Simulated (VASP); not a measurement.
# In3O (Im-3m) in VASP: single point with PBE

Aim: the single point of In3O with PBE.

Everything below comes from runs of VASP 6.6.1. Logs are shortened: lines on timing, memory, paths and dates and some standing lists are left out, and cuts for length are marked.

## Step 1: The cell of the first run

The structure is cubic, space group Im-3m (No. 229). Conventional cell: a = 5.617 Å, b = 5.617 Å, c = 5.617 Å, α = 90.00°, β = 90.00°, γ = 90.00°. In (site symmetry 4/mmm) has 4 In at 2.81 Å and 2 O at 2.81 Å within 3.7 Å. Within 3.7 Å of O (site symmetry m-3m) lie 6 In at 2.81 Å.

The cell was generated, and may not be a known phase.

## Step 2: Single point, PBE

File INCAR:

```
ALGO     = Normal         # electronic algorithm
EDIFF    = 1E-6           # SCF threshold, eV
ENCUT    = 600            # plane-wave cutoff, eV
GGA      = PE             # functional
GGA_COMPAT= F            
ISIF     = 2              # what is computed and relaxed
ISMEAR   = 0              # smearing method
LASPH    = T              # aspherical terms in the spheres
LCHARG   = T              # write CHGCAR
LELF     = T              # ELF
LREAL    = F              # projectors in reciprocal space
LVHAR    = T            
LWAVE    = F              # write WAVECAR
NBANDS   = 30             # bands
NELM     = 120            # most SCF steps
PREC     = Accurate       # precision mode
SIGMA    = 0.2            # smearing width, eV
```

File KPOINTS:

```
k-points
0
Gamma
  5 5 5
```

File POSCAR:

```
In3O
1.0
   -2.8086893991      2.8086893991      2.8086893991
    2.8086893991     -2.8086893991      2.8086893991
    2.8086893991      2.8086893991     -2.8086893991
In O
3 1
Direct
    0.0000000000      0.5000000000      0.5000000000
    0.5000000000      0.0000000000      0.5000000000
    0.5000000000      0.5000000000      0.0000000000
    0.0000000000      0.0000000000      0.0000000000
```

Potentials or basis: VASP PAW PBE potentials, release 64 (In_d, O).

Started as:

```console
$ cat potpaw_PBE.64/In_d/POTCAR potpaw_PBE.64/O/POTCAR > POTCAR
$ mpirun -np 1 vasp_std > vasp.out
```

OUTCAR:

```text
EDIFF = 1E-6
   ENCUT = 600
   GGA = PE
   ISIF = 2
   ISMEAR = 0
   LASPH = T
   LREAL = F
   NELM = 120
   PREC = Accurate

 ion  position               nearest neighbor table
   1  0.000  0.500  0.500-   2 2.81   3 2.81   4 2.81   4 2.81   3 2.81   2 2.81   3 3.97   3 3.97
                             2 3.97   3 3.97   3 3.97   2 3.97   2 3.97   2 3.97
   2  0.500  0.000  0.500-   1 2.81   3 2.81   4 2.81   3 2.81   4 2.81   1 2.81   3 3.97   3 3.97
                             1 3.97   1 3.97   3 3.97   1 3.97   1 3.97   3 3.97
   3  0.500  0.500  0.000-   1 2.81   2 2.81   4 2.81   2 2.81   1 2.81   4 2.81   2 3.97   1 3.97
                             1 3.97   2 3.97   2 3.97   2 3.97   1 3.97   1 3.97
   4  0.000  0.000  0.000-   1 2.81   2 2.81   3 2.81   1 2.81   2 2.81   3 2.81

  LATTYP: Found a body centered cubic cell.
 ALAT       =     5.6173787982

  Lattice vectors:

 A1 = (  -2.8086893991,   2.8086893991,   2.8086893991)
 A2 = (   2.8086893991,  -2.8086893991,   2.8086893991)
 A3 = (   2.8086893991,   2.8086893991,  -2.8086893991)

Analysis of symmetry for initial positions (statically):
=====================================================================
 Subroutine PRICEL returns:
 Original cell was already a primitive cell.

 Routine SETGRP: Setting up the symmetry group for a
 body centered cubic supercell.

 Subroutine GETGRP returns: Found 48 space group operations
 (whereof 48 operations were pure point group operations)
 out of a pool of 48 trial point group operations.

The static configuration has the point symmetry O_h .

Analysis of symmetry for dynamics (positions and initial velocities):
=====================================================================
 Subroutine PRICEL returns:
 Original cell was already a primitive cell.

 Routine SETGRP: Setting up the symmetry group for a
 body centered cubic supercell.

 Subroutine GETGRP returns: Found 48 space group operations
 (whereof 48 operations were pure point group operations)
 out of a pool of 48 trial point group operations.

The dynamic configuration has the point symmetry O_h .

 Subroutine INISYM returns: Found 48 space group operations
 (whereof 48 operations are pure point group operations),
 and found     1 'primitive' translations

----------------------------------------------------------------------------------------

                                     Primitive cell

  volume of cell :      88.6280

  direct lattice vectors                    reciprocal lattice vectors
    -2.808689399  2.808689399  2.808689399     0.000000000  0.178018972  0.178018972
     2.808689399 -2.808689399  2.808689399     0.178018972  0.000000000  0.178018972
     2.808689399  2.808689399 -2.808689399     0.178018972  0.178018972  0.000000000

  length of vectors
     4.864792742  4.864792742  4.864792742     0.251756845  0.251756845  0.251756845

  position of ions in fractional coordinates (direct lattice)
     0.000000000  0.500000000  0.500000000
     0.500000000  0.000000000  0.500000000
     0.500000000  0.500000000  0.000000000
     0.000000000  0.000000000  0.000000000

  ion indices of the primitive-cell ions
   primitive index   ion index
                 1           1
                 2           2
                 3           3
                 4           4

----------------------------------------------------------------------------------------

 KPOINTS: k-points

Automatic generation of k-mesh.
 Grid dimensions read from file:
 generate k-points for:    5    5    5

 Generating k-lattice:

  Cartesian coordinates                     Fractional coordinates (reciprocal lattice)
     0.000000000  0.035603794  0.035603794     0.200000000  0.000000000  0.000000000
     0.035603794  0.000000000  0.035603794     0.000000000  0.200000000  0.000000000
     0.035603794  0.035603794  0.000000000     0.000000000  0.000000000  0.200000000

  Length of vectors
     0.050351369  0.050351369  0.050351369

  Shift w.r.t. Gamma in fractional coordinates (k-lattice)
     0.000000000  0.000000000  0.000000000

 Subroutine IBZKPT returns following result:
 ===========================================

 Found     10 irreducible k-points:

 Following reciprocal coordinates:
            Coordinates               Weight
  0.000000  0.000000  0.000000      1.000000
  0.200000  0.000000  0.000000     12.000000
  0.400000  0.000000  0.000000     12.000000
  0.200000  0.200000  0.000000     24.000000
  0.400000  0.200000  0.000000     24.000000
  0.200000  0.200000  0.200000      8.000000
 -0.200000  0.200000  0.200000      6.000000
 -0.400000  0.400000  0.200000     24.000000
 -0.400000 -0.400000  0.200000      8.000000
 -0.400000  0.400000  0.400000      6.000000
   k-points           NKPTS =     10   k-points in BZ     NKDIM =     10   number of bands    NBANDS=     30
   number of dos      NEDOS =    301   number of ions     NIONS =      4
   total plane-waves  NPLWV =  64000
   dimension x,y,z NGX =    40 NGY =   40 NGZ =   40
   dimension x,y,z NGXF=    80 NGYF=   80 NGZF=   80
   ions per type =               3   1
   NGX,Y,Z   is equivalent  to a cutoff of  13.67, 13.67, 13.67 a.u.
   NGXF,Y,Z  is equivalent  to a cutoff of  27.34, 27.34, 27.34 a.u.
 SYSTEM =  unknown system
   PREC   = accura    normal or accurate (medium, high low for compatibility)
   ISTART =      0    job   : 0-new  1-cont  2-samecut
   ICHARG =      2    charge: 1-file 2-atom 10-const
   ISPIN  =      1    spin polarized calculation?
   LNONCOLLINEAR =      F non collinear calculations
   LSORBIT =      F    spin-orbit coupling
   LASPH  =      T    aspherical Exc in radial PAW
   ENCUT  =  600.0 eV  44.10 Ry    6.64 a.u.   9.72  9.72  9.72*2*pi/ulx,y,z
   NELM   =    120;   NELMIN=  2; NELMDL= -5     # of ELM steps
   EDIFF  = 0.1E-05   stopping-criterion for ELM
   LREAL  =      F    real-space projection
   EDIFFG = 0.1E-04   stopping-criterion for IOM
   NSW    =      0    number of steps for IOM
   IBRION =     -1    ionic relax: 0-MD 1-quasi-New 2-CG
   NFREE  =      0    steps in history (QN), initial steepest desc. (CG)
   ISIF   =      2    stress and relaxation
   ISYM   =      2    0-nonsym 1-usesym 2-fastsym
   POTIM  = 0.5000    time-step for ionic-motion
   TEBEG  =    0.0;   TEEND  =   0.0 temperature during run
   PSTRESS=    0.0 pullay stress
   NELECT =      45.0000    total number of electrons
   NUPDOWN=      -1.0000    fix difference up-down
   EMIN   =  10.00;   EMAX   =-10.00  energy-range for DOS
   EFERMI =   0.00;   METHOD = LEGACY
   ISMEAR =     0;   SIGMA  =   0.20  broadening in eV -4-tet -1-fermi 0-gaus
   EFERMI_NEDOS =   21; number of points for ismear=-14 and -15
   IALGO  =     38    algorithm
   IMIX   =      4    mixing-type and parameters
     AMIX     =   0.40;   BMIX     =  1.00
     AMIX_MAG =   1.60;   BMIX_MAG =  1.00
  volume/ion in A,a.u.               =      22.16       149.52
  Fermi-wavevector in a.u.,A,eV,Ry     =   1.306036  2.468051 23.207881  1.705731
  Thomas-Fermi vector in A             =   2.436865
   LORBIT       =      0    0 simple, 1 ext, 2 COOP (PROOUT), +10 PAW based schemes
   GGA     = PE    functional components
   LHFCALC =     F    Hartree Fock is set to
   AEXX    =    0.0000 exact exchange contribution
   IVDW    =     0    specifies the selected vdW correction
   LEPSILON=     F    determine dielectric tensor
   LRPA    =     F    only Hartree local field effects (RPA)
 non-spin polarized calculation
 Gauss-broadening in eV      SIGMA  =   0.20
  energy-cutoff  :      600.00
  volume of cell :       88.63
 maximum number of plane-waves:      2969
   NGX = 19   NGY = 19   NGZ = 19

 number of electron      44.9999979 magnetization

 Free energy of the ion-electron system (eV)
  ---------------------------------------------------
  ext. energy  EPLUGINS =         0.00000000
  ---------------------------------------------------
  free energy    TOTEN  =       -12.99492615 eV

  energy without entropy =      -12.98297874  energy(sigma->0) =      -12.98895245

 E-fermi :   6.0718     XC(G=0): -10.1050

 val. band max:        6.0244056356   @ k =  -0.4000   0.4000   0.4000
 cond. band min:       6.3139343763   @ k =   0.0000   0.0000   0.0000
 fundamental gap:      0.2895287407
 Fermi energy:         6.0717847390

 k-point     1 :       0.0000    0.0000    0.0000
  band No.  band energies     occupation
      1      -9.8545      2.00000
      2      -9.0063      2.00000
      3      -9.0063      2.00000
      4      -8.6385      2.00000
      5      -8.6385      2.00000
      6      -8.6385      2.00000
[... 22 lines left out ...]
     29      11.6222      0.00000
     30      11.6222      0.00000

 k-point     2 :       0.2000    0.0000    0.0000
  band No.  band energies     occupation
      1      -9.8136      2.00000
      2      -8.9724      2.00000
      3      -8.8916      2.00000
      4      -8.6028      2.00000
      5      -8.5921      2.00000
      6      -8.5677      2.00000
[... 22 lines left out ...]
     29      12.5939      0.00000
     30      13.2361      0.00000

 k-point     3 :       0.4000    0.0000    0.0000
  band No.  band energies     occupation
      1      -9.7438      2.00000
      2      -8.9228      2.00000
      3      -8.5814      2.00000
      4      -8.5300      2.00000
      5      -8.4924      2.00000
      6      -8.3871      2.00000
[... 22 lines left out ...]
     29      13.8846      0.00000
     30      14.4482      0.00000

 k-point     4 :       0.2000    0.2000    0.0000
  band No.  band energies     occupation
      1      -9.7579      2.00000
      2      -8.8956      2.00000
      3      -8.7270      2.00000
      4      -8.5492      2.00000
      5      -8.4814      2.00000
      6      -8.4779      2.00000
[... 154 lines left out ...]
     29      14.0458      0.00000
     30      14.0821      0.00000

 k-point     9 :      -0.4000   -0.4000    0.2000
  band No.  band energies     occupation
      1      -9.7850      2.00000
      2      -8.9835      2.00000
      3      -8.6191      2.00000
      4      -8.6191      2.00000
      5      -8.5254      2.00000
      6      -8.5074      2.00000
[... 22 lines left out ...]
     29      14.6695      0.00000
     30      16.3502      0.00000

 k-point    10 :      -0.4000    0.4000    0.4000
  band No.  band energies     occupation
      1      -9.8218      2.00000
      2      -9.0697      2.00000
      3      -8.7064      2.00000
      4      -8.6343      2.00000
      5      -8.5759      2.00000
      6      -8.5401      2.00000
[... 22 lines left out ...]
     29      14.0965      0.00000
     30      16.6276      0.00000

------------------------ aborting loop because EDIFF is reached ----------------------------------------

  FORCE on cell =-STRESS in cart. coord.  units (eV):
  Direction    XX          YY          ZZ          XY          YZ          ZX
  --------------------------------------------------------------------------------------
  -------------------------------------------------------------------------------------
  Total       -0.1222177     -0.1222177     -0.1222177     -0.0000000     -0.0000000      0.0000000
  in kB       -2.2093960     -2.2093960     -2.2093960     -0.0000000     -0.0000000      0.0000000
  external PRESSURE =      -2.2093960 kB  Pullay stress =       0.0000000 kB

 VOLUME and BASIS-vectors are now :
 -----------------------------------------------------------------------------
  energy-cutoff  :      600.00
  volume of cell :       88.63
      direct lattice vectors                 reciprocal lattice vectors
    -2.808689399  2.808689399  2.808689399     0.000000000  0.178018972  0.178018972
     2.808689399 -2.808689399  2.808689399     0.178018972  0.000000000  0.178018972
     2.808689399  2.808689399 -2.808689399     0.178018972  0.178018972  0.000000000

 POSITION                                       TOTAL-FORCE (eV/Angst)
 -----------------------------------------------------------------------------------
      2.80869      0.00000      0.00000         0.000000      0.000000     -0.000000
      0.00000      2.80869      0.00000         0.000000      0.000000      0.000000
      0.00000      0.00000      2.80869        -0.000000     -0.000000     -0.000000
      0.00000      0.00000      0.00000         0.000000     -0.000000     -0.000000
 -----------------------------------------------------------------------------------
    total drift:                               -0.000000     -0.000000      0.000000

  FREE ENERGIE OF THE ION-ELECTRON SYSTEM (eV)
  ---------------------------------------------------
  free  energy   TOTEN  =       -12.9949261542 eV

  energy  without entropy=      -12.9829787372  energy(sigma->0) =      -12.98895245
```

Wall time 50 s (1 thread of Intel Xeon (Emerald Rapids), shared host); peak memory 0.25 GiB.

What came out:

```
Free energy            : -12.9949 eV
Pressure               : -0.2 GPa
Band gap on the k mesh : zero (an odd number of electrons rules out a gap without spin polarisation)
```

Levels at points of the mesh, in eV from the Fermi level:
```csv
k point,band 20,band 21,band 22,band 23,band 24,band 25,band 26,band 27
"(0.00, 0.00, 0.00)",-1.90,-0.26,-0.26,-0.26,0.24,0.24,5.32,5.32
```

Caveat: spin-orbit coupling is left out, which moves the levels of the heavy elements.

The gap in the log of VASP goes by the Fermi energy; the results here count the filled bands.